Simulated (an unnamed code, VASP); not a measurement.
V2I: VASP beside the unnamed code

POSCAR

```
V2I
1.0
    4.0914215651      0.0000000000      0.0000000000
   -2.0457107826      3.5432750130      0.0000000000
    0.0000000000      0.0000000000      4.4176478693
V I
2 1
Direct
    0.3333333333      0.6666666667      0.5000000000
    0.6666666667      0.3333333333      0.5000000000
    0.0000000000      0.0000000000      0.0000000000
```

The input INCAR.step1:

```
SYSTEM = V2I
ALGO = Normal
EDIFF = 1E-4
ENCUT = 600
GGA = PE
ISMEAR = 0
LASPH = .True.
LCHARG = .False.
LREAL = .False.
LWAVE = .True.
NELM = 100
PREC = Accurate
SIGMA = 0.1
```

INCAR.step2

```
SYSTEM = V2I
ALGO = Normal
EDIFF = 1E-6
EDIFFG = -0.04
ENCUT = 600
IBRION = 2
ISIF = 3
ISMEAR = 0
ISTART = 1
LASPH = .True.
LCHARG = .False.
LMIXTAU = .True.
LREAL = .False.
LWAVE = .False.
METAGGA = R2SCAN
NELM = 100
NSW = 90
PREC = Accurate
SIGMA = 0.1
```

KPOINTS

```
k-points
0
Gamma
  6 6 4
  0 0 0
```

Input for the unnamed code:

```yaml
crystal:
  lattice:
    - [4.0914215651, 0.0, 0.0]
    - [-2.0457107826, 3.543275013, 0.0]
    - [0.0, 0.0, 4.4176478693]
  atoms:
    - { symbol: V, position: [0.3333333333, 0.6666666667, 0.5] }
    - { symbol: V, position: [0.6666666667, 0.3333333333, 0.5] }
    - { symbol: I, position: [0.0, 0.0, 0.0] }
basis:
  ecutwfc: 500
kpoints:
  mp_grid: { grid: [6, 6, 4] }
hamiltonian:
  xc: r2scan
scf:
  occupations: { method: gaussian, width: 0.1 }
  lower_state_search: "off"
output:
  forces: true
  stress: true
  eigenvalues: true
relax:
  adjacent_minimum: "off"
  f_tol: 0.04
  max_steps: 70
  cell: { stress_tol: 0.4 }
```

Alike in both runs: task relaxation of cell and atoms; functional r2SCAN; k mesh 6 × 6 × 4; occupations gaussian, width 0.1 eV; no spin polarisation.

```csv
,VASP,unnamed code
version,VASP 6.6.1,unnamed code
potentials or method,"VASP PAW PBE potentials, release 64 (V_sv, I), cutoff 600 eV","scalar-relativistic, plane waves, PAW"
valence electrons in the cell,33,43
```

```tsv
	VASP	unnamed code	unnamed code less VASP
gap on the k mesh at the Fermi level, each at its own relaxed structure (eV)	none	none	-
relaxed volume (Å³/atom)	17.56	17.52	-0.043
relaxed cell length with the largest relative difference (Å)	4.224	4.216	-0.0077
```

VASP's potentials were made for PBE, not for r2SCAN. A gap of «none» marks a metal or a gap that the smearing closes. VASP's potentials hold 33 valence electrons a cell and the unnamed code's 43, so a difference there can come from the potentials and not from the codes.

Neither program's run includes spin-orbit coupling. Noted on VASP's run: the volume moved by over 15 %.

Run times:

- unnamed code: 29 s of wall time on 1 thread of an Intel Xeon 6975P-C (Granite Rapids), started by `dft run input.yaml --threads 1 --pin off --max-ram 2560MiB --backend cpu --events-out ev --progress --plain --runs-dir out`.

Each run was timed once on a shared host, so it is rough. The unnamed code's time covers its whole relaxation, of 9 steps. The unnamed code was a development build. These times show the scale of the cost.
